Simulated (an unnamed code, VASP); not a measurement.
K: VASP beside the unnamed code

```xyz
1
Lattice="-2.6180 2.6180 2.6180 2.6180 -2.6180 2.6180 2.6180 2.6180 -2.6180" Properties=species:S:1:pos:R:3 pbc="T T T"
K     2.2672    0.3875    0.0157
```

Alike in both runs: task single point; functional PBE; k mesh 6 × 6 × 6; occupations gaussian, width 0.1 eV; no spin polarisation.

```csv
,VASP,unnamed code
version,VASP 6.6.1,unnamed code
potentials or method,"VASP PAW PBE potentials, release 64 (K_sv)","scalar-relativistic, plane waves, PAW"
plane-wave cutoff (eV),500,420
valence electrons in the cell,9,9
```

```tsv
	VASP	unnamed code	unnamed code less VASP
gap on the k mesh at the Fermi level (eV)	none	none	-
pressure (GPa)	0.1	0.1	+0.01
```

A gap of «none» marks a metal or a gap that the smearing closes.

Time and hardware:

|  | VASP | unnamed code |
| --- | --- | --- |
| wall time | not given | 2 s |
| run on | 1 core | 1 thread |
| processor | AMD EPYC 7R13 (Zen 3) | not recorded |
| launch command | `mpirun -np 1 vasp_std > vasp.out` | `dft run input.yaml --threads 1 --pin off --max-ram 1331MiB --backend cpu --events-out ev --progress --plain --runs-dir out` |

Each run was timed once on a host shared with other jobs, which can slow it. A time includes anything else that the run computed. The unnamed code was a development build.
